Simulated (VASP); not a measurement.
# NaCl (Fm-3m) in VASP: single point with r2SCAN+rVV10

Aim: the single point of NaCl with r2SCAN+rVV10.

Program: VASP 6.6.1. These are calculated values, not measurements. Logs are shortened: lines on timing, memory, paths and dates and some standing lists are left out, and cuts for length are marked.

## Step 1: The cell of the first run

Symmetry: Fm-3m, No. 225, cubic system. Conventional cell: a = 5.622 Å, b = 5.622 Å, c = 5.622 Å, α = 90.00°, β = 90.00°, γ = 90.00°. Na (site symmetry m-3m) has 6 Cl at 2.81 Å within 3.7 Å. Within 3.7 Å of Cl (site symmetry m-3m) lie 6 Na at 2.81 Å.

## Step 2: Single point, r2SCAN+rVV10 (22.21 Å³/atom)

Contents of POSCAR:

```
NaCl
1.0
    0.0000000000      2.8109775122      2.8109775122
    2.8109775122      0.0000000000      2.8109775122
    2.8109775122      2.8109775122      0.0000000000
Na Cl
1 1
Direct
    0.0000000000      0.0000000000      0.0000000000
    0.5000000000      0.5000000000      0.5000000000
```

Contents of INCAR.step1:

```
PREC = Accurate ; ENCUT = 550
ISMEAR = 0 ; SIGMA = 0.02
LREAL = False ; LASPH = True
NELM = 120 ; NBANDS = 14
GGA = PE ; ALGO = Normal
EDIFF = 1E-5 ; LWAVE = True
LCHARG = False ; GGA_COMPAT = False
```

Contents of INCAR.step2:

```
PREC = Accurate ; ENCUT = 550
EDIFF = 1E-6 ; ISMEAR = 0
SIGMA = 0.02 ; LREAL = False
LASPH = True ; NELM = 120
ALGO = Normal ; ISIF = 2
LWAVE = False ; LCHARG = False
METAGGA = R2SCAN ; LMIXTAU = True
LUSE_VDW = True ; IVDW_NL = 2
BPARAM = 11.95 ; CPARAM = 0.0093
NBANDS = 14 ; ISTART = 1
GGA_COMPAT = False
```

Contents of KPOINTS:

```
regular mesh
0
Gamma
  8 8 8
```

Potentials or basis: VASP PAW PBE potentials, release 64 (Na_pv, Cl).

On the command line:

```console
> cat potpaw_PBE.64/Na_pv/POTCAR potpaw_PBE.64/Cl/POTCAR > POTCAR
> cp INCAR.step1 INCAR
> mpirun -np 1 vasp_std > vasp.out
> cp INCAR.step2 INCAR
> mpirun -np 1 vasp_std > vasp.out
```

OUTCAR:

```text
PREC = Accurate
   ENCUT = 550
   EDIFF = 1E-6
   ISMEAR = 0
   LREAL = False
   LASPH = True
   NELM = 120
   ISIF = 2
   METAGGA = R2SCAN
   IVDW_NL = 2
   BPARAM = 11.95
   ISTART = 1

 ion  position               nearest neighbor table
   1  0.000  0.000  0.000-
   2  0.500  0.500  0.500-

  LATTYP: Found a face centered cubic cell.
 ALAT       =     5.6219550244

  Lattice vectors:

 A1 = (   0.0000000000,   2.8109775122,   2.8109775122)
 A2 = (   2.8109775122,   0.0000000000,   2.8109775122)
 A3 = (   2.8109775122,   2.8109775122,   0.0000000000)

Analysis of symmetry for initial positions (statically):
=====================================================================
 Subroutine PRICEL returns:
 Original cell was already a primitive cell.

 Routine SETGRP: Setting up the symmetry group for a
 face centered cubic supercell.

 Subroutine GETGRP returns: Found 48 space group operations
 (whereof 48 operations were pure point group operations)
 out of a pool of 48 trial point group operations.

The static configuration has the point symmetry O_h .

Analysis of symmetry for dynamics (positions and initial velocities):
=====================================================================
 Subroutine PRICEL returns:
 Original cell was already a primitive cell.

 Routine SETGRP: Setting up the symmetry group for a
 face centered cubic supercell.

 Subroutine GETGRP returns: Found 48 space group operations
 (whereof 48 operations were pure point group operations)
 out of a pool of 48 trial point group operations.

The dynamic configuration has the point symmetry O_h .

 Subroutine INISYM returns: Found 48 space group operations
 (whereof 48 operations are pure point group operations),
 and found     1 'primitive' translations

----------------------------------------------------------------------------------------

                                     Primitive cell

  volume of cell :      44.4224

  direct lattice vectors                    reciprocal lattice vectors
     0.000000000  2.810977512  2.810977512    -0.177874066  0.177874066  0.177874066
     2.810977512  0.000000000  2.810977512     0.177874066 -0.177874066  0.177874066
     2.810977512  2.810977512  0.000000000     0.177874066  0.177874066 -0.177874066

  length of vectors
     3.975322521  3.975322521  3.975322521     0.308086920  0.308086920  0.308086920

  position of ions in fractional coordinates (direct lattice)
     0.000000000  0.000000000  0.000000000
     0.500000000  0.500000000  0.500000000

  ion indices of the primitive-cell ions
   primitive index   ion index
                 1           1
                 2           2

----------------------------------------------------------------------------------------

 KPOINTS: regular mesh

Automatic generation of k-mesh.
 Grid dimensions read from file:
 generate k-points for:    8    8    8

 Generating k-lattice:

  Cartesian coordinates                     Fractional coordinates (reciprocal lattice)
    -0.022234258  0.022234258  0.022234258     0.125000000  0.000000000  0.000000000
     0.022234258 -0.022234258  0.022234258     0.000000000  0.125000000  0.000000000
     0.022234258  0.022234258 -0.022234258     0.000000000  0.000000000  0.125000000

  Length of vectors
     0.038510865  0.038510865  0.038510865

  Shift w.r.t. Gamma in fractional coordinates (k-lattice)
     0.000000000  0.000000000  0.000000000

 Subroutine IBZKPT returns following result:
 ===========================================

 Found     29 irreducible k-points:

 Following reciprocal coordinates:
            Coordinates               Weight
  0.000000  0.000000  0.000000      1.000000
  0.125000  0.000000  0.000000      8.000000
  0.250000  0.000000  0.000000      8.000000
  0.375000  0.000000  0.000000      8.000000
  0.500000  0.000000  0.000000      4.000000
  0.125000  0.125000  0.000000      6.000000
[... 16 lines left out ...]
  0.500000  0.250000  0.125000     48.000000
 -0.375000  0.250000  0.125000     24.000000
 [... further k-points ...]
   k-points           NKPTS =     29   k-points in BZ     NKDIM =     29   number of bands    NBANDS=     14
   number of dos      NEDOS =    301   number of ions     NIONS =      2
   total plane-waves  NPLWV =  27000
   dimension x,y,z NGX =    30 NGY =   30 NGZ =   30
   dimension x,y,z NGXF=    60 NGYF=   60 NGZF=   60
   ions per type =               1   1
   NGX,Y,Z   is equivalent  to a cutoff of  12.55, 12.55, 12.55 a.u.
   NGXF,Y,Z  is equivalent  to a cutoff of  25.09, 25.09, 25.09 a.u.
 SYSTEM =  unknown system
   PREC   = accura    normal or accurate (medium, high low for compatibility)
   ISTART =      1    job   : 0-new  1-cont  2-samecut
   ICHARG =      0    charge: 1-file 2-atom 10-const
   ISPIN  =      1    spin polarized calculation?
   LNONCOLLINEAR =      F non collinear calculations
   LSORBIT =      F    spin-orbit coupling
   LASPH  =      T    aspherical Exc in radial PAW
   ENCUT  =  550.0 eV  40.42 Ry    6.36 a.u.   7.60  7.60  7.60*2*pi/ulx,y,z
   NELM   =    120;   NELMIN=  2; NELMDL=  0     # of ELM steps
   EDIFF  = 0.1E-05   stopping-criterion for ELM
   LREAL  =      F    real-space projection
   EDIFFG = 0.1E-04   stopping-criterion for IOM
   NSW    =      0    number of steps for IOM
   IBRION =     -1    ionic relax: 0-MD 1-quasi-New 2-CG
   NFREE  =      0    steps in history (QN), initial steepest desc. (CG)
   ISIF   =      2    stress and relaxation
   ISYM   =      2    0-nonsym 1-usesym 2-fastsym
   POTIM  = 0.5000    time-step for ionic-motion
   TEBEG  =    0.0;   TEEND  =   0.0 temperature during run
   PSTRESS=    0.0 pullay stress
   NELECT =      14.0000    total number of electrons
   NUPDOWN=      -1.0000    fix difference up-down
   EMIN   =  10.00;   EMAX   =-10.00  energy-range for DOS
   EFERMI =   0.00;   METHOD = LEGACY
   ISMEAR =     0;   SIGMA  =   0.02  broadening in eV -4-tet -1-fermi 0-gaus
   EFERMI_NEDOS =   21; number of points for ismear=-14 and -15
   IALGO  =     38    algorithm
   IMIX   =      4    mixing-type and parameters
     AMIX     =   0.40;   BMIX     =  1.00
     AMIX_MAG =   1.60;   BMIX_MAG =  1.00
  volume/ion in A,a.u.               =      22.21       149.89
  Fermi-wavevector in a.u.,A,eV,Ry     =   1.114081  2.105308 16.887234  1.241177
  Thomas-Fermi vector in A             =   2.250672
   LORBIT       =      0    0 simple, 1 ext, 2 COOP (PROOUT), +10 PAW based schemes
   METAGGA = R2SCAN    functional components
   LHFCALC =     F    Hartree Fock is set to
   AEXX    =    0.0000 exact exchange contribution
   IVDW_NL    =     2    kernel type
   BPARAM     =11.9500
   IVDW    =     0    specifies the selected vdW correction
   LEPSILON=     F    determine dielectric tensor
   LRPA    =     F    only Hartree local field effects (RPA)
 non-spin polarized calculation
 Gauss-broadening in eV      SIGMA  =   0.02
  energy-cutoff  :      550.00
  volume of cell :       44.42
 maximum number of plane-waves:      1316
   NGX = 15   NGY = 15   NGZ = 15

 number of electron      14.0000000 magnetization

 Free energy of the ion-electron system (eV)
  ---------------------------------------------------
  ext. energy  EPLUGINS =         0.00000000
  ---------------------------------------------------
  free energy    TOTEN  =       -13.31699003 eV

  energy without entropy =      -13.31699003  energy(sigma->0) =      -13.31699003

 E-fermi :  -0.9555     XC(G=0):  -8.7509

 val. band max:       -1.1151432969   @ k =   0.0000   0.0000   0.0000
 cond. band min:       4.7633385446   @ k =   0.0000   0.0000   0.0000
 fundamental gap:      5.8784818416
 Fermi energy:        -0.9554760838

 k-point     1 :       0.0000    0.0000    0.0000
  band No.  band energies     occupation
      1     -22.5715      2.00000
      2     -22.5715      2.00000
      3     -22.5715      2.00000
      4     -14.3641      2.00000
      5      -1.1151      2.00000
      6      -1.1151      2.00000
      7      -1.1151      2.00000
      8       4.7633      0.00000
      9      10.6026      0.00000
     10      10.6026      0.00000
     11      10.6026      0.00000
     12      12.8898      0.00000
     13      12.8898      0.00000
     14      14.4024      0.00000

 k-point     2 :       0.1250    0.0000    0.0000
  band No.  band energies     occupation
      1     -22.5760      2.00000
      2     -22.5718      2.00000
      3     -22.5718      2.00000
      4     -14.3148      2.00000
      5      -1.4829      2.00000
      6      -1.1593      2.00000
      7      -1.1593      2.00000
      8       5.2598      0.00000
      9      10.0513      0.00000
     10      10.8149      0.00000
     11      10.8149      0.00000
     12      12.6678      0.00000
     13      12.6678      0.00000
     14      15.4348      0.00000

 k-point     3 :       0.2500    0.0000    0.0000
  band No.  band energies     occupation
      1     -22.5867      2.00000
      2     -22.5725      2.00000
      3     -22.5725      2.00000
      4     -14.1923      2.00000
      5      -2.2252      2.00000
      6      -1.2625      2.00000
      7      -1.2625      2.00000
      8       6.2185      0.00000
      9       9.5490      0.00000
     10      10.9869      0.00000
     11      10.9869      0.00000
     12      12.8919      0.00000
     13      12.8919      0.00000
     14      15.6025      0.00000

 k-point     4 :       0.3750    0.0000    0.0000
  band No.  band energies     occupation
      1     -22.5973      2.00000
      2     -22.5732      2.00000
      3     -22.5732      2.00000
      4     -14.0647      2.00000
      5      -2.8484      2.00000
      6      -1.3613      2.00000
      7      -1.3613      2.00000
      8       6.7115      0.00000
      9       9.9922      0.00000
     10      10.7563      0.00000
     11      10.7563      0.00000
     12      14.2834      0.00000
     13      14.2834      0.00000
     14      15.0311      0.00000

 k-point     5 :       0.5000    0.0000    0.0000
  band No.  band energies     occupation
      1     -22.6016      2.00000
      2     -22.5735      2.00000
      3     -22.5735      2.00000
      4     -14.0103      2.00000
      5      -3.0844      2.00000
      6      -1.4010      2.00000
      7      -1.4010      2.00000
      8       6.7654      0.00000
      9      10.5095      0.00000
     10      10.6308      0.00000
     11      10.6308      0.00000
[... 276 lines left out ...]
 k-point    22 :       0.3750    0.2500    0.1250
  band No.  band energies     occupation
      1     -22.5881      2.00000
      2     -22.5769      2.00000
      3     -22.5737      2.00000
      4     -14.1122      2.00000
      5      -2.3834      2.00000
      6      -1.5999      2.00000
      7      -1.3832      2.00000
      8       7.1237      0.00000
      9       8.7858      0.00000
     10      10.2613      0.00000
     11      11.9154      0.00000
     12      12.1884      0.00000
     13      14.4549      0.00000
     14      18.0495      0.00000

 k-point    23 :       0.5000    0.2500    0.1250
  band No.  band energies     occupation
      1     -22.5933      2.00000
      2     -22.5790      2.00000
      3     -22.5749      2.00000
      4     -14.0170      2.00000
      5      -2.6866      2.00000
      6      -1.8297      2.00000
      7      -1.4955      2.00000
      8       7.7700      0.00000
      9       9.1731      0.00000
     10       9.6192      0.00000
     11      11.6506      0.00000
     12      13.4367      0.00000
     13      15.8907      0.00000
     14      16.3335      0.00000

 k-point    24 :      -0.3750    0.2500    0.1250
  band No.  band energies     occupation
      1     -22.5955      2.00000
      2     -22.5794      2.00000
      3     -22.5757      2.00000
      4     -13.9767      2.00000
      5      -2.8092      2.00000
      6      -1.9116      2.00000
      7      -1.5504      2.00000
      8       7.8499      0.00000
      9       9.3429      0.00000
     10       9.8730      0.00000
     11      11.4640      0.00000
     12      14.0725      0.00000
     13      15.4953      0.00000
     14      16.4387      0.00000

 [... further k-points ...]

------------------------ aborting loop because EDIFF is reached ----------------------------------------

  FORCE on cell =-STRESS in cart. coord.  units (eV):
  Direction    XX          YY          ZZ          XY          YZ          ZX
  --------------------------------------------------------------------------------------
  -------------------------------------------------------------------------------------
  Total       -0.2796904     -0.2796904     -0.2796904      0.0000000      0.0000000      0.0000000
  in kB      -10.0875561    -10.0875561    -10.0875561      0.0000000      0.0000000      0.0000000
  external PRESSURE =     -10.0875561 kB  Pullay stress =       0.0000000 kB

 VOLUME and BASIS-vectors are now :
 -----------------------------------------------------------------------------
  energy-cutoff  :      550.00
  volume of cell :       44.42
      direct lattice vectors                 reciprocal lattice vectors
     0.000000000  2.810977512  2.810977512    -0.177874066  0.177874066  0.177874066
     2.810977512  0.000000000  2.810977512     0.177874066 -0.177874066  0.177874066
     2.810977512  2.810977512  0.000000000     0.177874066  0.177874066 -0.177874066

 POSITION                                       TOTAL-FORCE (eV/Angst)
 -----------------------------------------------------------------------------------
      0.00000      0.00000      0.00000        -0.000000     -0.000000     -0.000000
      2.81098      2.81098      2.81098         0.000000      0.000000      0.000000
 -----------------------------------------------------------------------------------
    total drift:                               -0.000000      0.000000      0.000000

  FREE ENERGIE OF THE ION-ELECTRON SYSTEM (eV)
  ---------------------------------------------------
  free  energy   TOTEN  =       -13.3169900278 eV

  energy  without entropy=      -13.3169900278  energy(sigma->0) =      -13.31699003
```

Run time: 3.8 min. Hardware: 1 thread of Intel Xeon 8481C, shared host; peak memory 0.28 GiB.

Results:

| Item | Value |
| --- | --- |
| Free energy | -13.3170 eV |
| Pressure | -1.0 GPa |
| Band gap on the k mesh | 5.88 eV |

Caveat: the PAW data sets were made with another functional, which shifts forces and pressure a little. r2SCAN opens gaps a little over a GGA but as a rule still falls short of measured ones.
